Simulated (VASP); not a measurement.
# Si19C18 (a cell with a defect) in VASP: further runs

Si19C18 (a cell with a defect) is run at these levels: PBE; tasks: relaxation of the atoms.

All numbers are computed with VASP 6.6.1; they aren't measurements. Logs are shortened: lines on timing, memory, paths and dates and some standing lists are left out, and cuts for length are marked.

### Step 1. The cell of the first run

The cell holds a defect, 37 atoms: a = 7.378 Å, b = 7.378 Å, c = 7.378 Å, α = 77.90°, β = 77.90°, γ = 77.90°.

### Step 2. Relaxation of the atoms, PBE (with an interstitial atom)

INCAR

```
PREC = Accurate
ENCUT = 520
EDIFF = 1E-6
ISMEAR = 0
SIGMA = 0.01
LREAL = Auto
LASPH = True
NELM = 80
ALGO = Normal
ISIF = 2
LWAVE = False
LCHARG = False
GGA = PE
IBRION = 2
NSW = 65
EDIFFG = -0.025
LUSENCCL = False
```

KPOINTS

```
Automatic mesh
0
Gamma
  2 2 2
  0.5 0.5 0.5
```

POSCAR

```
Si19C18
1.0
    4.6379047771      2.6776955715     -5.0742922873
    0.0000000000     -5.3553911431     -5.0742922873
   -4.6379047771      2.6776955715     -5.0742922873
Si C
19 18
Direct
    0.9445838754      0.2779172088      0.2779172088
    0.9445838754      0.9445838754      0.6112505421
    0.2779172088      0.2779172088      0.9445838754
    0.6112505421      0.2779172088      0.6112505421
    0.2779172088      0.9445838754      0.2779172088
    0.9445838754      0.6112505421      0.9445838754
    0.2779172088      0.6112505421      0.6112505421
    0.6112505421      0.9445838754      0.9445838754
    0.6112505421      0.6112505421      0.2779172088
    0.8858019354      0.2178914468      0.8855575589
    0.8932823869      0.8808235915      0.2306504513
    0.2223616532      0.2223616532      0.5556949865
    0.5556949865      0.2223616532      0.2223616532
    0.2218594907      0.8908581049      0.8847561878
    0.8890283199      0.5556949865      0.5556949865
    0.2223616532      0.5556949865      0.2223616532
    0.5556949865      0.8890283199      0.5556949865
    0.5556949865      0.5556949865      0.8890283199
    0.9406436498      0.9407093190      0.9361361706
    0.8295105130      0.1481815761      0.1461648033
    0.8193050135      0.8193050135      0.4859716801
    0.1577355786      0.1466837181      0.8323708202
    0.4859716801      0.1526383468      0.4859716801
    0.1585944418      0.8223231145      0.1550615413
    0.8193050135      0.4859716801      0.8193050135
    0.1526383468      0.4859716801      0.4859716801
    0.4859716801      0.8193050135      0.8193050135
    0.4859716801      0.4859716801      0.1526383468
    0.0970827912      0.4304161246      0.0970827912
    0.0970827912      0.0970827912      0.4304161246
    0.4304161246      0.4304161246      0.7637494579
    0.7637494579      0.4304161246      0.4304161246
    0.4304161246      0.0970827912      0.0970827912
    0.0939256465      0.7587173376      0.7625865183
    0.4304161246      0.7637494579      0.4304161246
    0.7607027328      0.0875187341      0.7687444785
    0.7745695275      0.7580016132      0.0859976629
```

Potentials or basis: VASP PAW PBE potentials, release 64 (Si, C).

Command:

```sh
$ cat potpaw_PBE.64/Si/POTCAR potpaw_PBE.64/C/POTCAR > POTCAR
$ mpirun -np 1 vasp_std > vasp.out
```

OUTCAR:

```text
PREC = Accurate
   ENCUT = 520
   EDIFF = 1E-6
   ISMEAR = 0
   LREAL = Auto
   LASPH = True
   NELM = 80
   ISIF = 2
   GGA = PE
   IBRION = 2
   NSW = 65
   EDIFFG = -0.025

 ion  position               nearest neighbor table
   1  0.945  0.278  0.278-  32 1.89  30 1.89  29 1.89  20 1.91   9 3.09   4 3.09   6 3.09   2 3.09
                             5 3.09   3 3.09  15 3.10  12 3.10  16 3.10  13 3.10  11 3.13  10 3.15
   2  0.945  0.945  0.611-  36 1.89  34 1.89  30 1.89  21 1.91  19 2.39  11 3.05  10 3.05  14 3.08
                             6 3.09   8 3.09   7 3.09   4 3.09   1 3.09   5 3.09  17 3.10  15 3.10
   3  0.278  0.278  0.945-  22 1.85  31 1.89  33 1.89  29 1.89   7 3.09   4 3.09   6 3.09   8 3.09
                             5 3.09   1 3.09  14 3.10  18 3.10  13 3.10  16 3.10  12 3.10  10 3.15
   4  0.611  0.278  0.611-  31 1.89  32 1.89  23 1.91  36 1.93  10 3.06   9 3.09   7 3.09   3 3.09
                             1 3.09   2 3.09   8 3.09  15 3.10  18 3.10  12 3.10  13 3.10  17 3.10
   5  0.278  0.945  0.278-  24 1.85  35 1.89  33 1.89  30 1.89  11 3.07   9 3.09   7 3.09   2 3.09
                             8 3.09   1 3.09   3 3.09  17 3.10  13 3.10  12 3.10  16 3.10  14 3.13
   6  0.945  0.611  0.945-  37 1.79  34 1.86  29 1.89  25 1.91  19 2.41   8 3.09   2 3.09   1 3.09
                             3 3.09   9 3.09   7 3.09  18 3.10  15 3.10  16 3.10  14 3.11  11 3.11
   7  0.278  0.611  0.611-  34 1.88  31 1.89  35 1.89  26 1.91  14 3.09   5 3.09   3 3.09   4 3.09
                             9 3.09   2 3.09   6 3.09  18 3.10  17 3.10  15 3.10  16 3.10  12 3.10
   8  0.611  0.945  0.945-  36 1.82  33 1.89  27 1.91  37 1.91  19 2.41  10 3.05   6 3.09   2 3.09
                             4 3.09   9 3.09   3 3.09   5 3.09  17 3.10  18 3.10  13 3.10  14 3.11
   9  0.611  0.611  0.278-  32 1.89  35 1.89  28 1.91  37 1.95  11 3.09   5 3.09   1 3.09   4 3.09
                             7 3.09   8 3.09   6 3.09  15 3.10  17 3.10  18 3.10  16 3.10  13 3.10
  10  0.886  0.218  0.886-  20 1.86  36 1.89  25 1.92  22 1.94  19 1.97   2 3.05   8 3.05   4 3.06
                            14 3.08  12 3.09  13 3.09  15 3.10  18 3.10   3 3.15   1 3.15
  11  0.893  0.881  0.231-  21 1.83  24 1.90  20 1.93  37 1.96  19 2.09  15 3.02  16 3.03   2 3.05
                             5 3.07  17 3.07   9 3.09   6 3.11   1 3.13  14 3.13
  12  0.222  0.222  0.556-  23 1.89  26 1.89  30 1.91  22 1.98  14 3.06  10 3.09  15 3.09  17 3.09
                            16 3.09  13 3.09   1 3.10   5 3.10   2 3.10   3 3.10   4 3.10   7 3.10
  13  0.556  0.222  0.222-  23 1.89  28 1.89  33 1.91  20 1.97  17 3.09  18 3.09  16 3.09  12 3.09
                            10 3.09   3 3.10   5 3.10   8 3.10   1 3.10   4 3.10   9 3.10
  14  0.222  0.891  0.885-  22 1.83  27 1.89  24 1.93  34 1.94  19 2.00  12 3.06  17 3.07  10 3.08
                             2 3.08   7 3.09   3 3.10  18 3.10   6 3.11   8 3.11  16 3.12   5 3.13
  15  0.889  0.556  0.556-  26 1.89  25 1.89  21 1.89  32 1.91  11 3.02  12 3.09  16 3.09  17 3.09
                            18 3.09  10 3.10   1 3.10   9 3.10   4 3.10   6 3.10   2 3.10   7 3.10
  16  0.222  0.556  0.222-  26 1.89  28 1.89  29 1.91  24 1.91  11 3.03  12 3.09  13 3.09  15 3.09
                            18 3.09   3 3.10   1 3.10   6 3.10   9 3.10   7 3.10   5 3.10  14 3.12
  17  0.556  0.889  0.556-  23 1.89  21 1.89  27 1.89  35 1.91  11 3.07  14 3.07  13 3.09  12 3.09
                            15 3.09  18 3.09   5 3.10   7 3.10   9 3.10   8 3.10   2 3.10   4 3.10
  18  0.556  0.556  0.889-  28 1.89  25 1.89  27 1.89  31 1.91  13 3.09  16 3.09  17 3.09  15 3.09
                            10 3.10   3 3.10   7 3.10   4 3.10   6 3.10   8 3.10   9 3.10  14 3.10
[... 252 lines left out ...]
  ext. energy  EPLUGINS =         0.00000000
  ---------------------------------------------------
  free energy    TOTEN  =      -262.06075987 eV

  energy without entropy =     -262.06075987  energy(sigma->0) =     -262.06075987

------------------------ aborting loop because EDIFF is reached ----------------------------------------

  FORCE on cell =-STRESS in cart. coord.  units (eV):
  Direction    XX          YY          ZZ          XY          YZ          ZX
  --------------------------------------------------------------------------------------
  -------------------------------------------------------------------------------------
  Total       28.1245801     30.6298044     20.7413547      0.4033845      2.1767900     -0.7017203
  in kB      119.1754693    129.7911400     87.8896919      1.7093069      9.2239587     -2.9734790
  external PRESSURE =     112.2854337 kB  Pullay stress =       0.0000000 kB
[... 194 lines left out ...]
  FREE ENERGIE OF THE ION-ELECTRON SYSTEM (eV)
  ---------------------------------------------------
  free  energy   TOTEN  =      -264.9031293198 eV

  energy  without entropy=     -264.9031293198  energy(sigma->0) =     -264.90312932

[... ionic steps 4 to 17 ...]

--------------------------------------- Ionic step       18  -------------------------------------------

 number of electron     148.0000001 magnetization

------------------------ aborting loop because EDIFF is reached ----------------------------------------
[... 137 lines left out ...]
--------------------------------------- Ionic step       20  -------------------------------------------

 number of electron     148.0000001 magnetization

 Free energy of the ion-electron system (eV)
  ---------------------------------------------------
  ext. energy  EPLUGINS =         0.00000000
  ---------------------------------------------------
  free energy    TOTEN  =      -266.21270229 eV

  energy without entropy =     -266.21270229  energy(sigma->0) =     -266.21270229

 E-fermi :  11.0103     XC(G=0): -11.4584

 val. band max:       10.9605315807   @ k =   0.2500   0.2500   0.2500
 cond. band min:      11.2382709167   @ k =   0.2500   0.2500   0.2500
 fundamental gap:      0.2777393360
 Fermi energy:        11.0103225198

 k-point     1 :       0.2500    0.2500    0.2500
  band No.  band energies     occupation
      1      -7.2052      2.00000
      2      -5.8390      2.00000
      3      -5.3693      2.00000
      4      -5.3686      2.00000
      5      -4.8814      2.00000
      6      -4.5643      2.00000
[... 345 lines left out ...]
     85      13.3096      0.00000
     86      13.5032      0.00000
 [bands above 86 left out]

------------------------ aborting loop because EDIFF is reached ----------------------------------------

  FORCE on cell =-STRESS in cart. coord.  units (eV):
  Direction    XX          YY          ZZ          XY          YZ          ZX
  --------------------------------------------------------------------------------------
  -------------------------------------------------------------------------------------
  Total       20.8005111     20.8031870     18.1506854     -0.0036107      0.0100521     -0.0015069
  in kB       88.1403621     88.1517010     76.9119554     -0.0153001      0.0425947     -0.0063856
  external PRESSURE =      84.4013395 kB  Pullay stress =       0.0000000 kB
[... 52 lines left out ...]
  FREE ENERGIE OF THE ION-ELECTRON SYSTEM (eV)
  ---------------------------------------------------
  free  energy   TOTEN  =      -266.2127022910 eV

  energy  without entropy=     -266.2127022910  energy(sigma->0) =     -266.21270229

 reached required accuracy - stopping structural energy minimisation
```

OSZICAR:

```text
N       E                     dE             d eps       ncg     rms          rms(c)
DAV:   1     0.490366585659E+03    0.49037E+03   -0.68274E+04   744   0.144E+03
DAV:   2    -0.242301040613E+03   -0.73267E+03   -0.70203E+03   932   0.248E+02
DAV:   3    -0.292473625572E+03   -0.50173E+02   -0.49611E+02   880   0.630E+01
[... 170 lines left out ...]
DAV:   1    -0.266212670943E+03   -0.20982E-03   -0.44688E-02   744   0.757E-01    0.562E-02
DAV:   2    -0.266212723047E+03   -0.52104E-04   -0.10103E-03   936   0.953E-02    0.288E-02
DAV:   3    -0.266212705406E+03    0.17641E-04   -0.47239E-05   888   0.240E-02    0.151E-02
DAV:   4    -0.266212702461E+03    0.29445E-05   -0.27764E-05   888   0.156E-02    0.599E-03
DAV:   5    -0.266212702291E+03    0.16996E-06   -0.28655E-06   592   0.584E-03
  20 F= -.26621270E+03 E0= -.26621270E+03  d E =-.241594E-03
```

CONTCAR:

```text
Si19C18
    1.000000000000000
     4.6379047771000002    2.6776955715000001   -5.0742922872999996
     0.0000000000000000   -5.3553911431000003   -5.0742922872999996
    -4.6379047771000002    2.6776955715000001   -5.0742922872999996
  Si              C
    19    18
Direct
     0.9453288834602057    0.2803315470875425    0.2813294060103545
     0.9477384780702381    0.9459444818788285    0.5866377290862019
     0.2820837915014422    0.2803361912126203    0.9444955645333702
     0.6091529894038953    0.2837686238272306    0.6083042870130373
     0.2821068695343383    0.9434924309865352    0.2813052409915786
     0.9476964779386736    0.5857100735773342    0.9469643973619175
[... 29 lines left out ...]
     0.7607253051286348    0.1057960960590411    0.7599106159312876
     0.7607156722920191    0.7590011884902379    0.1067714743153826

  0.00000000E+00  0.00000000E+00 -0.00000000E+00
  0.00000000E+00  0.00000000E+00 -0.00000000E+00
  0.00000000E+00  0.00000000E+00 -0.00000000E+00
  0.00000000E+00  0.00000000E+00 -0.00000000E+00
  0.00000000E+00  0.00000000E+00 -0.00000000E+00
  0.00000000E+00  0.00000000E+00 -0.00000000E+00
[... 29 lines left out ...]
  0.00000000E+00  0.00000000E+00 -0.00000000E+00
  0.00000000E+00  0.00000000E+00 -0.00000000E+00
```

It took 8.1 min on 1 × NVIDIA H100 80GB with 1 thread of Intel Xeon Platinum 8481C at 2.70GHz (Sapphire Rapids), shared host; peak memory 1.4 GiB.

What came out:

| Property | Result |
| --- | --- |
| Free energy | -266.2127 eV |
| Energy gained by relaxing | 112.2 meV/atom |
| Ionic steps | 20 |
| Pressure after relaxing | 8.4 GPa |
| Largest force after relaxing | 0.024 eV/Å |
| Band gap on the k mesh | 0.28 eV |

Forces in eV/Å, atoms in the order of the input:
```
Si  -0.002  0.000 -0.007
Si  -0.008  0.005  0.001
Si   0.002  0.001 -0.012
Si  -0.002  0.002 -0.007
Si   0.001  0.003 -0.008
Si   0.002  0.002  0.016
Si   0.000 -0.003 -0.007
Si   0.003 -0.002  0.009
Si   0.002 -0.003 -0.008
Si   0.000  0.000  0.003
Si   0.001  0.005 -0.001
Si  -0.006  0.002  0.001
Si   0.004  0.006  0.004
Si   0.001  0.002 -0.002
Si  -0.003 -0.004 -0.003
Si  -0.002 -0.001  0.003
Si   0.003  0.010 -0.004
Si   0.007 -0.004  0.001
Si   0.010 -0.014  0.007
C    0.000 -0.005 -0.001
C   -0.005 -0.002  0.001
C    0.002 -0.002  0.002
C   -0.002  0.006  0.001
C    0.003  0.000 -0.002
C   -0.001 -0.001 -0.010
C   -0.007 -0.003 -0.004
C   -0.001  0.002 -0.008
C    0.007 -0.009 -0.006
C    0.001  0.011  0.005
C    0.010 -0.006  0.007
C    0.000 -0.006 -0.002
C   -0.005 -0.005  0.002
C   -0.008 -0.006  0.007
C   -0.011 -0.005  0.006
C   -0.002  0.005  0.001
C    0.003  0.023  0.005
C    0.005 -0.002  0.011
```

The path:
| step | energy change (eV) | largest force (eV/Å) | pressure (GPa) |
| --- | --- | --- | --- |
| 1 | 0.0000 | 8.1755 | 11.23 |
| 2 | 0.2310 | 14.7304 | 10.72 |
| 3 | -2.8424 | 2.8753 | 8.62 |
| 4 | -3.5209 | 1.7252 | 8.15 |
| 5 | -3.5635 | 1.6612 | 8.13 |
| 6 | -3.8614 | 0.9296 | 8.18 |
| 7 | -3.9131 | 1.0733 | 8.27 |
| 8 | -4.0822 | 0.3802 | 8.37 |
| 9 | -4.0828 | 0.3830 | 8.38 |
| 10 | -4.1224 | 0.2840 | 8.41 |
| 11 | -4.1225 | 0.2859 | 8.41 |
| 12 | -4.1405 | 0.1815 | 8.46 |
| 13 | -4.1406 | 0.1898 | 8.46 |
| 14 | -4.1485 | 0.0688 | 8.46 |
| 15 | -4.1487 | 0.0829 | 8.46 |
| 16 | -4.1511 | 0.0598 | 8.45 |
| 17 | -4.1511 | 0.0585 | 8.45 |
| 18 | -4.1517 | 0.0367 | 8.44 |
| 19 | -4.1517 | 0.0323 | 8.44 |
| 20 | -4.1519 | 0.0238 | 8.44 |

Final structure:
```yaml
crystal:
  lattice:
    - [4.63790, 2.67770, -5.07429]
    - [0.00000, -5.35539, -5.07429]
    - [-4.63790, 2.67770, -5.07429]
  atoms:
    - { symbol: Si, position: [0.94533, 0.28033, 0.28133] }
    - { symbol: Si, position: [0.94774, 0.94594, 0.58664] }
    - { symbol: Si, position: [0.28208, 0.28034, 0.94450] }
    - { symbol: Si, position: [0.60915, 0.28377, 0.60830] }
    - { symbol: Si, position: [0.28211, 0.94349, 0.28131] }
    - { symbol: Si, position: [0.94770, 0.58571, 0.94696] }
    - { symbol: Si, position: [0.28558, 0.60731, 0.60834] }
    - { symbol: Si, position: [0.58743, 0.94593, 0.94693] }
    - { symbol: Si, position: [0.60915, 0.60729, 0.28477] }
    - { symbol: Si, position: [0.89559, 0.22261, 0.89482] }
    - { symbol: Si, position: [0.89556, 0.89391, 0.22358] }
    - { symbol: Si, position: [0.22539, 0.22361, 0.55595] }
    - { symbol: Si, position: [0.55673, 0.22361, 0.22457] }
    - { symbol: Si, position: [0.22424, 0.89392, 0.89484] }
    - { symbol: Si, position: [0.89192, 0.55566, 0.55666] }
    - { symbol: Si, position: [0.22534, 0.55503, 0.22458] }
    - { symbol: Si, position: [0.55739, 0.89018, 0.55664] }
    - { symbol: Si, position: [0.55738, 0.55568, 0.89117] }
    - { symbol: Si, position: [0.90244, 0.90067, 0.90174] }
    - { symbol: C, position: [0.81844, 0.15832, 0.15925] }
    - { symbol: C, position: [0.81957, 0.81780, 0.48517] }
    - { symbol: C, position: [0.15999, 0.15835, 0.81765] }
    - { symbol: C, position: [0.48738, 0.15370, 0.48657] }
    - { symbol: C, position: [0.15999, 0.81669, 0.15928] }
    - { symbol: C, position: [0.81950, 0.48420, 0.81879] }
    - { symbol: C, position: [0.15543, 0.48559, 0.48656] }
    - { symbol: C, position: [0.48587, 0.81782, 0.81878] }
    - { symbol: C, position: [0.48732, 0.48557, 0.15469] }
    - { symbol: C, position: [0.10189, 0.42671, 0.10110] }
    - { symbol: C, position: [0.10196, 0.10008, 0.42767] }
    - { symbol: C, position: [0.43369, 0.43182, 0.76583] }
    - { symbol: C, position: [0.76665, 0.43185, 0.43288] }
    - { symbol: C, position: [0.42843, 0.10010, 0.10111] }
    - { symbol: C, position: [0.10757, 0.75895, 0.75994] }
    - { symbol: C, position: [0.43368, 0.76480, 0.43285] }
    - { symbol: C, position: [0.76073, 0.10580, 0.75991] }
    - { symbol: C, position: [0.76072, 0.75900, 0.10677] }
```

Caveat: the cell differs from its parent crystal (with an interstitial atom).

(Continued in part 2 of 2.)
